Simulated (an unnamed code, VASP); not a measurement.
## Two plane-wave programs on BaTe

```
CELL_PARAMETERS angstrom
0.00000 3.60562 3.60562
3.60562 0.00000 3.60562
3.60562 3.60562 0.00000
ATOMIC_POSITIONS crystal
Ba 0.00000 0.00000 0.00000
Te 0.50000 0.50000 0.50000
```

Alike in both runs: task single point; functional PBEsol; k mesh 4 × 4 × 4; occupations gaussian, width 0.1 eV; no spin polarisation.

```csv
,VASP,unnamed code
version,VASP 6.6.1,unnamed code
potentials or method,"VASP PAW PBE potentials, release 64 (Ba_sv, Te), cutoff 500 eV","scalar-relativistic, plane waves, PAW"
valence electrons in the cell,16,26
```

The unnamed code gave:

```
gap on the k mesh at the Fermi level (eV) : 1.67
least direct gap on the mesh (eV)         : 2.03
pressure (GPa)                            : -2.8
```

Task: Estimate VASP's values.

Result: gap on the k mesh at the Fermi level (eV): 1.60; least direct gap on the mesh (eV): 1.99; pressure (GPa): -2.5.

VASP's potentials were made for PBE, not for PBEsol. VASP's potentials hold 16 valence electrons a cell and the unnamed code's 26, so a difference there can come from the potentials and not from the codes.

Neither program's run includes spin-orbit coupling.
